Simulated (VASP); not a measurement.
# TiH5 (P-6m2) in VASP: notebook

Runs on TiH5. Level: PBE. Tasks: relaxation of cell and atoms.

Program: VASP 6.6.1. These are calculated values, not measurements. Logs are shortened: lines on timing, memory, paths and dates and some standing lists are left out, and cuts for length are marked.

### 1 The cell of the first run

Symmetry: P-6m2, No. 187, hexagonal system. Conventional cell: a = 3.142 Å, b = 3.142 Å, c = 7.057 Å, α = 90.00°, β = 90.00°, γ = 120.00°. Ti (site symmetry -6m2) has 6 H at 2.46 Å and 6 Ti at 3.14 Å within 3.2 Å. Within 3.0 Å of H (site symmetry 3m) lie 9 H at 2.17 to 2.93 Å and 3 Ti at 2.46 Å. H (site symmetry mm2) has 2 H at 1.23 Å within 1.6 Å.

The cell was generated, and may not be a known phase.

### 2 Relaxation of cell and atoms, PBE

Contents of INCAR:

```
SYSTEM = TiH5
PREC = Accurate
ENCUT = 500
EDIFF = 1E-7
ISMEAR = 0
SIGMA = 0.2
LREAL = .False.
LASPH = .True.
NELM = 120
ALGO = Normal
ISIF = 3
LWAVE = .False.
LCHARG = .False.
GGA = PE
IBRION = 2
NSW = 36
EDIFFG = -0.08
GGA_COMPAT = .False.
NELMIN = 4
```

Contents of KPOINTS:

```
Automatic mesh
0
Gamma
  6 6 3
  0 0 0
```

Contents of POSCAR:

```
TiH5
1.0
    3.1418667400      0.0000000000      0.0000000000
   -1.5709333700      2.7209364100      0.0000000000
    0.0000000000      0.0000000000      7.0568312200
Ti H
1 5
Direct
    0.0000000000      0.0000000000      0.5000000000
    0.3333333300      0.6666666700      0.2643664200
    0.3333333300      0.6666666700      0.7356335800
    0.5365941700      0.4634058300      0.0000000000
    0.5365941700      0.0731883400      0.0000000000
    0.9268116600      0.4634058300      0.0000000000
```

Potentials or basis: VASP PAW PBE potentials, release 64 (Ti_sv, H).

Started as:

```
> cat potpaw_PBE.64/Ti_sv/POTCAR potpaw_PBE.64/H/POTCAR > POTCAR
> mpirun -np 1 vasp_std > vasp.out
```

OUTCAR:

```text
SYSTEM = TiH5
   PREC = Accurate
   ENCUT = 500
   EDIFF = 1E-7
   ISMEAR = 0
   LREAL = .False.
   LASPH = .True.
   NELM = 120
   ISIF = 3
   GGA = PE
   IBRION = 2
   NSW = 36
   EDIFFG = -0.08
   NELMIN = 4

 ion  position               nearest neighbor table
   1  0.000  0.000  0.500-
   2  0.333  0.667  0.264-
   3  0.333  0.667  0.736-
   4  0.537  0.463  0.000-
   5  0.537  0.073  0.000-
   6  0.927  0.463  0.000-

  LATTYP: Found a hexagonal cell.
 ALAT       =     3.1418667400
 C/A-ratio  =     2.2460631860

  Lattice vectors:

 A1 = (   3.1418667400,   0.0000000000,   0.0000000000)
 A2 = (  -1.5709333700,   2.7209364100,   0.0000000000)
 A3 = (   0.0000000000,   0.0000000000,   7.0568312200)

Analysis of symmetry for initial positions (statically):
=====================================================================
 Subroutine PRICEL returns:
 Original cell was already a primitive cell.

 Routine SETGRP: Setting up the symmetry group for a
 hexagonal supercell.

 Subroutine GETGRP returns: Found 12 space group operations
 (whereof 12 operations were pure point group operations)
 out of a pool of 24 trial point group operations.

The static configuration has the point symmetry D_3h.

Analysis of symmetry for dynamics (positions and initial velocities):
=====================================================================
 Subroutine PRICEL returns:
 Original cell was already a primitive cell.

 Routine SETGRP: Setting up the symmetry group for a
 hexagonal supercell.

 Subroutine GETGRP returns: Found 12 space group operations
 (whereof 12 operations were pure point group operations)
 out of a pool of 24 trial point group operations.

The dynamic configuration has the point symmetry D_3h.

 Subroutine INISYM returns: Found 12 space group operations
 (whereof 12 operations are pure point group operations),
 and found     1 'primitive' translations

----------------------------------------------------------------------------------------

                                     Primitive cell

  volume of cell :      60.3276

  direct lattice vectors                    reciprocal lattice vectors
     3.141866740  0.000000000  0.000000000     0.318282118  0.183760267  0.000000000
    -1.570933370  2.720936410  0.000000000     0.000000000  0.367520533  0.000000000
     0.000000000  0.000000000  7.056831220     0.000000000  0.000000000  0.141706662

  length of vectors
[... 80 lines left out ...]
   LREAL  =      F    real-space projection
   EDIFFG = -.8E-01   stopping-criterion for IOM
   NSW    =     36    number of steps for IOM
   IBRION =      2    ionic relax: 0-MD 1-quasi-New 2-CG
   NFREE  =      1    steps in history (QN), initial steepest desc. (CG)
   ISIF   =      3    stress and relaxation
   ISYM   =      2    0-nonsym 1-usesym 2-fastsym
   POTIM  = 0.5000    time-step for ionic-motion
   TEBEG  =    0.0;   TEEND  =   0.0 temperature during run
   PSTRESS=    0.0 pullay stress
   NELECT =      17.0000    total number of electrons
   NUPDOWN=      -1.0000    fix difference up-down
   EMIN   =  10.00;   EMAX   =-10.00  energy-range for DOS
   EFERMI =   0.00;   METHOD = LEGACY
   ISMEAR =     0;   SIGMA  =   0.20  broadening in eV -4-tet -1-fermi 0-gaus
   EFERMI_NEDOS =   21; number of points for ismear=-14 and -15
   IALGO  =     38    algorithm
   IMIX   =      4    mixing-type and parameters
     AMIX     =   0.40;   BMIX     =  1.00
     AMIX_MAG =   1.60;   BMIX_MAG =  1.00
  volume/ion in A,a.u.               =      10.05        67.85
  Fermi-wavevector in a.u.,A,eV,Ry     =   1.073295  2.028234 15.673402  1.151963
  Thomas-Fermi vector in A             =   2.209090
   LORBIT       =      0    0 simple, 1 ext, 2 COOP (PROOUT), +10 PAW based schemes
   GGA     = PE    functional components
   LHFCALC =     F    Hartree Fock is set to
   AEXX    =    0.0000 exact exchange contribution
   IVDW    =     0    specifies the selected vdW correction
   LEPSILON=     F    determine dielectric tensor
   LRPA    =     F    only Hartree local field effects (RPA)
 conjugate gradient relaxation of ions
 non-spin polarized calculation
 Gauss-broadening in eV      SIGMA  =   0.20
  energy-cutoff  :      500.00
  volume of cell :       60.33
 maximum number of plane-waves:      1539
 NGX is ok and might be reduce to    24

--------------------------------------- Ionic step        1  -------------------------------------------

 number of electron      17.0000004 magnetization

 Free energy of the ion-electron system (eV)
  ---------------------------------------------------
  ext. energy  EPLUGINS =         0.00000000
  ---------------------------------------------------
  free energy    TOTEN  =       -20.11431872 eV

  energy without entropy =      -20.06233253  energy(sigma->0) =      -20.08832562

------------------------ aborting loop because EDIFF is reached ----------------------------------------

  FORCE on cell =-STRESS in cart. coord.  units (eV):
  Direction    XX          YY          ZZ          XY          YZ          ZX
  --------------------------------------------------------------------------------------
  -------------------------------------------------------------------------------------
  Total       -8.1699332     -8.1699332     -5.1007616      0.0000000      0.0000000      0.0000000
  in kB     -216.9767537   -216.9767533   -135.4658180      0.0000000      0.0000000      0.0000000
  external PRESSURE =    -189.8064417 kB  Pullay stress =       0.0000000 kB
[... 526 lines left out ...]
 k-point    14 :       0.3333    0.3333    0.3333
  band No.  band energies     occupation
      1     -53.4186      2.00000
      2     -29.9310      2.00000
      3     -29.8621      2.00000
      4     -29.8337      2.00000
      5      -2.5284      2.00000
      6      -0.9709      2.00000
      7      -0.4013      2.00000
      8       1.5319      2.00000
      9       3.2719      1.30814
     10       3.3828      0.69824
     11       4.4642      0.00000
     12       5.3347      0.00000

[... ionic steps 4 to 12 ...]

--------------------------------------- Ionic step       13  -------------------------------------------

 number of electron      17.0000004 magnetization

------------------------ aborting loop because EDIFF is reached ----------------------------------------
[... 75 lines left out ...]
--------------------------------------- Ionic step       15  -------------------------------------------

 number of electron      16.9999998 magnetization

 Free energy of the ion-electron system (eV)
  ---------------------------------------------------
  ext. energy  EPLUGINS =         0.00000000
  ---------------------------------------------------
  free energy    TOTEN  =       -22.67705890 eV

  energy without entropy =      -22.65872090  energy(sigma->0) =      -22.66788990

 E-fermi :   2.2694     XC(G=0):  -8.8782

 val. band max:        2.1305824249   @ k =   0.3333   0.3333   0.3333
 cond. band min:       2.3101533675   @ k =   0.3333   0.3333   0.3333
 fundamental gap:      0.1795709425
 Fermi energy:         2.2694499468
[... 241 lines left out ...]
  FREE ENERGIE OF THE ION-ELECTRON SYSTEM (eV)
  ---------------------------------------------------
  free  energy   TOTEN  =       -22.6770588989 eV

  energy  without entropy=      -22.6587208951  energy(sigma->0) =      -22.66788990

 reached required accuracy - stopping structural energy minimisation
```

OSZICAR:

```text
N       E                     dE             d eps       ncg     rms          rms(c)
DAV:   1     0.106195101396E+03    0.10620E+03   -0.84236E+03   336   0.130E+03
DAV:   2    -0.876435955704E+01   -0.11496E+03   -0.11272E+03   356   0.339E+02
DAV:   3    -0.219599954188E+02   -0.13196E+02   -0.12865E+02   648   0.971E+01
[... 199 lines left out ...]
DAV:   8    -0.226770577871E+02   -0.16673E-04   -0.12044E-04   404   0.824E-02    0.529E-03
DAV:   9    -0.226770586976E+02   -0.91049E-06   -0.69132E-06   396   0.235E-02    0.321E-03
DAV:  10    -0.226770587357E+02   -0.38070E-07   -0.12184E-06   412   0.103E-02    0.234E-03
DAV:  11    -0.226770589042E+02   -0.16846E-06   -0.20251E-07   328   0.462E-03    0.795E-04
DAV:  12    -0.226770588989E+02    0.52341E-08   -0.21629E-08   212   0.159E-03
  15 F= -.22677059E+02 E0= -.22667890E+02  d E =-.323871E-01
```

CONTCAR:

```text
TiH5
   1.00000000000000
     2.6976194189729532    0.0000000000000000    0.0000000000000000
    -1.3488097094864766    2.3362069453693972   -0.0000000000000000
    -0.0000000000000000    0.0000000000000000    7.6275173524955600
  Ti              H
     1     5
Direct
     0.0000000000000000    0.0000000000000000    0.5000000000000000
     0.3333333300000021    0.6666666699999979    0.3453891197196940
     0.3333333300000021    0.6666666699999979    0.6546108802803059
     0.4965008207974609    0.5034991792063065    0.0000000000000000
     0.4965008207936935    0.9930016415873869    0.0000000000000000
     0.0069983584088457    0.5034991792063065    0.0000000000000000

  0.00000000E+00  0.00000000E+00  0.00000000E+00
  0.00000000E+00  0.00000000E+00  0.00000000E+00
  0.00000000E+00  0.00000000E+00  0.00000000E+00
  0.00000000E+00  0.00000000E+00  0.00000000E+00
  0.00000000E+00  0.00000000E+00  0.00000000E+00
  0.00000000E+00  0.00000000E+00  0.00000000E+00
```

Wall time 1.8 min (1 thread of Intel Xeon 8481C, shared host); peak memory 0.19 GiB.

What came out:

```yaml
Free_energy: -22.6771 eV
Relaxed_volume: 8.01 Å³/atom
Relaxed_cell: a = 2.698 Å, b = 2.698 Å, c = 7.628 Å, α = 90.00°, β = 90.00°, γ = 120.00°
Space_group_after_relaxing_to_0.1_Å: P-6m2 (No. 187)
Energy_gained_by_relaxing: 427.1 meV/atom
Ionic_steps: 15
Pressure_after_relaxing: -0.7 GPa
Largest_force_after_relaxing: 0.033 eV/Å
Band_gap_on_the_k_mesh: zero (an odd number of electrons rules out a gap without spin polarisation)
```

Forces on the atoms (eV/Å):
```
Ti   0.000  0.000  0.000
H    0.000  0.000  0.002
H    0.000  0.000 -0.002
H    0.028 -0.016  0.000
H    0.000  0.033  0.000
H   -0.028 -0.016  0.000
```

Step by step:
```
step  energy change (eV)  largest force (eV/Å)  pressure (GPa)  volume (Å³)
   1              0.0000                1.4371          -18.98        60.33
   2             -1.3522                1.2922          -14.09        50.50
   3             -1.8473                1.2423           -4.37        43.58
   4             -1.8555                1.5671           -1.97        42.48
   5             -2.1950                0.6104            2.66        39.24
   6             -2.2316                0.3128            7.44        37.38
   7             -2.2341                0.3535            6.49        37.70
   8             -2.3153                0.4214            1.86        39.50
   9             -2.3437                0.5268           -2.57        41.68
  10             -2.4121                0.3839           -2.03        42.29
  11             -2.5237                0.0824            0.73        43.99
  12             -2.5304                0.2771            2.18        44.63
  13             -2.5579                0.1087            0.32        46.67
  14             -2.5587                0.0994           -1.55        49.31
  15             -2.5627                0.0326           -0.73        48.07
```

Final structure:
```cif
data_structure
_symmetry_space_group_name_H-M 'P 1'
_symmetry_Int_Tables_number 1
_cell_length_a 2.6976
_cell_length_b 2.6976
_cell_length_c 7.6275
_cell_angle_alpha 90.000
_cell_angle_beta 90.000
_cell_angle_gamma 120.000
_cell_volume 48.07
loop_
_atom_site_label
_atom_site_type_symbol
_atom_site_fract_x
_atom_site_fract_y
_atom_site_fract_z
_atom_site_occupancy
Ti1 Ti 0.00000 0.00000 0.50000 1
H1 H 0.33333 0.66667 0.34539 1
H2 H 0.33333 0.66667 0.65461 1
H3 H 0.49650 0.50350 0.00000 1
H4 H 0.49650 0.99300 0.00000 1
H5 H 0.00700 0.50350 0.00000 1
```

Caveat: the k points lie up to 0.45 Å⁻¹ apart in the final cell, too coarse for converged energies and pressures of a metal; the volume moved by over 15 % at a fixed basis, so the end points are rough; an odd number of electrons without spin polarisation forces a metal; a magnetic or distorted state may lie lower; the relaxation stopped at a loose force limit of 0.08 eV/Å, so its end isn't a converged minimum.

(Part 1 of 2 ends here.)

The gap in the log of VASP goes by the Fermi energy; the results here count the filled bands.